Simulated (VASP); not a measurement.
# CdTeH2 in VASP: notebook, part 2 of 3

VASP 6.6.1. Earlier steps stand in the parts before.

## (3) Single point, PBE+D3(BJ)

Contents of INCAR:

```
ALGO = Normal ; DIPOL = 0.5 0.5 0.258
EDIFF = 1E-6 ; ENCUT = 400
GGA = PE ; GGA_COMPAT = F
IDIPOL = 3 ; ISIF = 2
ISMEAR = 0 ; IVDW = 12
LASPH = T ; LCHARG = T
LDIPOL = T ; LELF = T
LREAL = F ; LVACPOTAV = T
LVHAR = T ; LWAVE = F
NBANDS = 18 ; NELM = 120
NELMDL = -8 ; PREC = Accurate
SIGMA = 0.05
```

Contents of KPOINTS:

```
k-points
0
Gamma
  6 6 1
```

Contents of POSCAR:

```
CdTeH2
1.0
    4.6795477151      0.0000000000      0.0000000000
   -2.3397738575      4.0526071995      0.0000000000
    0.0000000000      0.0000000000     18.5299487853
Cd Te H
1 1 2
Direct
    0.3333333333      0.6666666667      0.2444663414
    0.6666666667      0.3333333333      0.2158667596
   -0.0566918995      0.0566918995      0.2860206926
    0.0566918995     -0.0566918995      0.2860206926
```

Potentials or basis: VASP PAW PBE potentials, release 64 (Cd, Te, H).

On the command line:

```bash
$ cat potpaw_PBE.64/Cd/POTCAR potpaw_PBE.64/Te/POTCAR potpaw_PBE.64/H/POTCAR > POTCAR
$ mpirun -np 1 vasp_std > vasp.out
```

OUTCAR:

```text
EDIFF = 1E-6
   ENCUT = 400
   GGA = PE
   ISIF = 2
   ISMEAR = 0
   IVDW = 12
   LASPH = T
   LREAL = F
   NELM = 120
   NELMDL = -8
   PREC = Accurate
 IVDW          = 12

 ion  position               nearest neighbor table
   1  0.333  0.667  0.244-   2 2.75   2 2.75   2 2.75
   2  0.667  0.333  0.216-   1 2.75   1 2.75   1 2.75
   3  0.943  0.057  0.286-
   4  0.057  0.943  0.286-

  LATTYP: Found a hexagonal cell.
 ALAT       =     4.6795477151
 C/A-ratio  =     3.9597734468

  Lattice vectors:

 A1 = (   4.6795477151,   0.0000000000,   0.0000000000)
 A2 = (  -2.3397738575,   4.0526071995,   0.0000000000)
 A3 = (   0.0000000000,   0.0000000000,  18.5299487853)

Analysis of symmetry for initial positions (statically):
=====================================================================
 Subroutine PRICEL returns:
 Original cell was already a primitive cell.

 Routine SETGRP: Setting up the symmetry group for a
 hexagonal supercell.

 Subroutine GETGRP returns: Found  2 space group operations
 (whereof  2 operations were pure point group operations)
 out of a pool of 24 trial point group operations.

The static configuration has the point symmetry C_1h.

Analysis of symmetry for dynamics (positions and initial velocities):
=====================================================================
 Subroutine PRICEL returns:
 Original cell was already a primitive cell.

 Routine SETGRP: Setting up the symmetry group for a
 hexagonal supercell.

 Subroutine GETGRP returns: Found  2 space group operations
 (whereof  2 operations were pure point group operations)
 out of a pool of 24 trial point group operations.

The dynamic configuration has the point symmetry C_1h.

 Subroutine INISYM returns: Found  2 space group operations
 (whereof  2 operations are pure point group operations),
 and found     1 'primitive' translations

----------------------------------------------------------------------------------------
[... 110 lines left out ...]
   GGA     = PE    functional components
   LHFCALC =     F    Hartree Fock is set to
   AEXX    =    0.0000 exact exchange contribution
   IVDW    =    12    specifies the selected vdW correction
   LEPSILON=     F    determine dielectric tensor
   LRPA    =     F    only Hartree local field effects (RPA)
 non-spin polarized calculation
 Gauss-broadening in eV      SIGMA  =   0.05
  energy-cutoff  :      400.00
  volume of cell :      351.41
 maximum number of plane-waves:      6399
 NGX is ok and might be reduce to    32
   NGX = 15   NGY = 15   NGZ = 61

 dipolmoment           0.000000      0.000000      0.000003 electrons x Angstroem

 number of electron      20.0000009 magnetization

 dipolmoment           0.000000      0.000000     -0.082563 electrons x Angstroem

 Free energy of the ion-electron system (eV)
  ---------------------------------------------------
  ext. energy  EPLUGINS =         0.00000000
  ---------------------------------------------------
  free energy    TOTEN  =       -10.17562466 eV

  energy without entropy =      -10.17562466  energy(sigma->0) =      -10.17562466

 E-fermi :  -3.6935     XC(G=0):  -2.4416

 val. band max:       -3.9556538162   @ k =   0.0000   0.0000   0.0000
 cond. band min:      -2.0600886032   @ k =   0.0000   0.0000   0.0000
 fundamental gap:      1.8955652130
 Fermi energy:        -3.6935416015

 k-point     1 :       0.0000    0.0000    0.0000
  band No.  band energies     occupation
      1     -14.4859      2.00000
      2     -11.9798      2.00000
      3     -11.9375      2.00000
      4     -11.6648      2.00000
      5     -11.6645      2.00000
      6     -11.4875      2.00000
[... 250 lines left out ...]
      5     -11.6791      2.00000
      6     -11.1707      2.00000
[... 10 lines left out ...]
     17       3.7243      0.00000
     18       4.3305      0.00000

------------------------ aborting loop because EDIFF is reached ----------------------------------------

 Edisp (eV)   -0.48959

 E8    (eV) :    -0.2089

  FORCE on cell =-STRESS in cart. coord.  units (eV):
  Direction    XX          YY          ZZ          XY          YZ          ZX
  --------------------------------------------------------------------------------------
  -------------------------------------------------------------------------------------
  Total       0.10035     1.46689     0.39422     1.18346     0.09211    -0.15953
  in kB       0.45753     6.68800     1.79739     5.39574     0.41994    -0.72735
  external pressure =        2.98 kB  Pullay stress =        0.00 kB

 VOLUME and BASIS-vectors are now :
 -----------------------------------------------------------------------------
  energy-cutoff  :      400.00
  volume of cell :      351.41
      direct lattice vectors                 reciprocal lattice vectors
     4.679547715  0.000000000  0.000000000     0.213695866  0.123377366  0.000000000
    -2.339773857  4.052607199  0.000000000     0.000000000  0.246754731  0.000000000
     0.000000000  0.000000000 18.529948785     0.000000000  0.000000000  0.053966690

 POSITION                                       TOTAL-FORCE (eV/Angst)
 -----------------------------------------------------------------------------------
     -0.00000      2.70174      4.52995         0.105291     -0.060790     -0.324383
      2.33977      1.35087      4.00000         0.060042     -0.034665     -0.297505
      4.28161      0.22975      5.29995         2.173254     -1.254729      0.295566
     -1.94184      3.82286      5.29995        -2.338587      1.350184      0.326322
 -----------------------------------------------------------------------------------
    total drift:                                0.000004     -0.000002     -0.000836

  FREE ENERGIE OF THE ION-ELECTRON SYSTEM (eV)
  ---------------------------------------------------
  free  energy   TOTEN  =       -10.6652176887 eV

  energy  without entropy=      -10.6652176887  energy(sigma->0) =      -10.66521769

 vacuum level on the upper side and lower side of the slab         1.150         1.937
```

stdout:

```text
POSCAR found type information on POSCAR CdTeH
 POSCAR found :  3 types and       4 ions
 scaLAPACK will be used
 LDA part: xc-table for (Slater+PW92), standard interpolation
 POSCAR, INCAR and KPOINTS ok, starting setup
 FFT: planning ... GRIDC
 FFT: planning ... GRID_SOFT
 FFT: planning ... GRID
 WAVECAR not read
 entering main loop
 -----------------------------------------------------------------------------
|                                                                             |
|           W    W    AA    RRRRR   N    N  II  N    N   GGGG   !!!           |
|           W    W   A  A   R    R  NN   N  II  NN   N  G    G  !!!           |
|           W    W  A    A  R    R  N N  N  II  N N  N  G       !!!           |
|           W WW W  AAAAAA  RRRRR   N  N N  II  N  N N  G  GGG   !            |
|           WW  WW  A    A  R   R   N   NN  II  N   NN  G    G                |
|           W    W  A    A  R    R  N    N  II  N    N   GGGG   !!!           |
|                                                                             |
|     Did not find any points to average over, which means that no vacuum     |
|     field-free region was found. Please increase the size of  your cell     |
|     in the dimension of the dipole correction to obtain accurate            |
|     workfunction values.                                                    |
|                                                                             |
 -----------------------------------------------------------------------------
```

It took 100 s on 1 thread of Intel Xeon Platinum 8488C (Sapphire Rapids), shared host; peak memory 0.38 GiB.

What came out:

```yaml
Free_energy: -10.6652 eV
Largest_force: 2.720 eV/Å
Band_gap_on_the_k_mesh: 1.90 eV
Dispersion_energy_per_atom: -0.122 eV
```

Forces in eV/Å, atoms in the order of the input:
```
Cd   0.105 -0.061 -0.324
Te   0.060 -0.035 -0.298
H    2.173 -1.255  0.296
H   -2.339  1.350  0.326
```

Levels at points of the mesh, in eV from the valence-band top:
| k point | band 6 | band 7 | band 8 | band 9 | band 10 | band 11 | band 12 | band 13 | band 14 | band 15 |
| --- | --- | --- | --- | --- | --- | --- | --- | --- | --- | --- |
| (0.00, 0.00, 0.00) | -7.53 | -4.94 | -0.29 | 0.00 | 0.00 | 1.90 | 3.47 | 4.04 | 4.94 | 5.42 |
| (0.50, 0.00, 0.00) | -7.52 | -5.49 | -2.57 | -1.40 | -0.23 | 2.40 | 4.87 | 5.93 | 6.41 | 6.82 |
| (0.50, 0.50, 0.00) | -7.55 | -5.40 | -2.79 | -1.17 | -0.39 | 2.30 | 4.82 | 6.23 | 6.83 | 7.35 |

Caveat: spin-orbit coupling is left out, which moves the levels of the heavy elements.

## (4) Single point, PBE+D3(BJ)

Contents of INCAR:

```
PREC = Accurate
ENCUT = 400
EDIFF = 1E-6
ISMEAR = 0
SIGMA = 0.05
LREAL = F
LASPH = T
NELM = 120
ALGO = Normal
ISIF = 2
LWAVE = F
LCHARG = F
LDIPOL = T
IDIPOL = 3
DIPOL = 0.5 0.5 0.275
GGA = PE
IVDW = 12
NBANDS = 18
GGA_COMPAT = F
NELMDL = -8
```

Contents of KPOINTS:

```
Automatic mesh
0
Gamma
  6 6 1
```

Changes to POSCAR since step 3:

```diff
@@ -10,3 +10,3 @@
     0.6666666667      0.3333333333      0.2158667596
-   -0.0566918995      0.0566918995      0.2860206926
-    0.0566918995     -0.0566918995      0.2860206926
+   -0.0566918995      0.0566918995      0.3205593741
+    0.0566918995     -0.0566918995      0.3205593741
```

On the command line:

```bash
$ cat potpaw_PBE.64/Cd/POTCAR potpaw_PBE.64/Te/POTCAR potpaw_PBE.64/H/POTCAR > POTCAR
$ mpirun -np 1 vasp_std > vasp.out
```

It took 100 s on 1 thread of Intel Xeon Platinum 8488C (Sapphire Rapids), shared host; peak memory 0.38 GiB.

It converged, with:

- Free energy: -10.9793 eV
- Largest force: 2.982 eV/Å
- Band gap on the k mesh: 1.52 eV
- Dispersion energy per atom: -0.119 eV

Forces on the atoms (eV/Å):
```
Cd   0.033 -0.019 -0.168
Te   0.069 -0.040 -0.169
H    2.476 -1.429  0.155
H   -2.578  1.488  0.182
```

Levels at points of the mesh, in eV from the valence-band top:
```
           k point  band 6  band 7  band 8  band 9  band 10  band 11  band 12  band 13  band 14  band 15
(0.00, 0.00, 0.00)   -7.59   -5.03   -0.48    0.00     0.00     1.52     4.17     4.41     5.13     5.36
(0.50, 0.00, 0.00)   -7.40   -5.13   -3.13   -1.21    -0.35     2.33     4.19     5.55     6.43     6.76
(0.50, 0.50, 0.00)   -7.41   -5.04   -3.23   -1.12    -0.48     2.18     4.06     5.85     6.78     7.19
```

Caveat: spin-orbit coupling is left out, which moves the levels of the heavy elements.

## (5) Single point, PBE+D3(BJ)

Contents of INCAR:

```
ALGO = Normal
DIPOL = 0.5 0.5 0.293
EDIFF = 1E-6
ENCUT = 400
GGA = PE
GGA_COMPAT = False
IDIPOL = 3
ISIF = 2
ISMEAR = 0
IVDW = 12
LASPH = True
LCHARG = False
LDIPOL = True
LREAL = False
LWAVE = False
NBANDS = 18
NELM = 120
NELMDL = -8
PREC = Accurate
SIGMA = 0.05
```

Contents of KPOINTS:

```
k-points
0
Gamma
  6 6 1
```

Changes to POSCAR since step 4:

```diff
@@ -10,3 +10,3 @@
     0.6666666667      0.3333333333      0.2158667596
-   -0.0566918995      0.0566918995      0.3205593741
-    0.0566918995     -0.0566918995      0.3205593741
+   -0.0566918995      0.0566918995      0.3550980557
+    0.0566918995     -0.0566918995      0.3550980557
```

On the command line:

```bash
$ cat potpaw_PBE.64/Cd/POTCAR potpaw_PBE.64/Te/POTCAR potpaw_PBE.64/H/POTCAR > POTCAR
$ mpirun -np 1 vasp_std > vasp.out
```

Wall time 93 s (1 thread of Intel Xeon Platinum 8488C (Sapphire Rapids), shared host); peak memory 0.38 GiB.

It converged, with:

* Free energy: -11.1078 eV
* Largest force: 3.205 eV/Å
* Band gap on the k mesh: 1.35 eV
* Dispersion energy per atom: -0.111 eV

Forces in eV/Å, atoms in the order of the input:
```
Cd   0.014 -0.008 -0.047
Te   0.036 -0.021 -0.041
H    2.725 -1.573  0.037
H   -2.775  1.602  0.051
```

Levels at points of the mesh, in eV from the valence-band top:
| k point | band 7 | band 8 | band 9 | band 10 | band 11 | band 12 | band 13 | band 14 |
| --- | --- | --- | --- | --- | --- | --- | --- | --- |
| (0.00, 0.00, 0.00) | -4.91 | -0.93 | 0.00 | 0.00 | 1.35 | 4.67 | 4.80 | 5.28 |
| (0.50, 0.00, 0.00) | -4.82 | -3.50 | -1.11 | -0.38 | 2.39 | 3.77 | 5.22 | 6.38 |
| (0.50, 0.50, 0.00) | -4.77 | -3.53 | -1.10 | -0.44 | 2.24 | 3.61 | 5.13 | 6.81 |

Caveat: spin-orbit coupling is left out, which moves the levels of the heavy elements.

(Continued in part 3 of 3.)
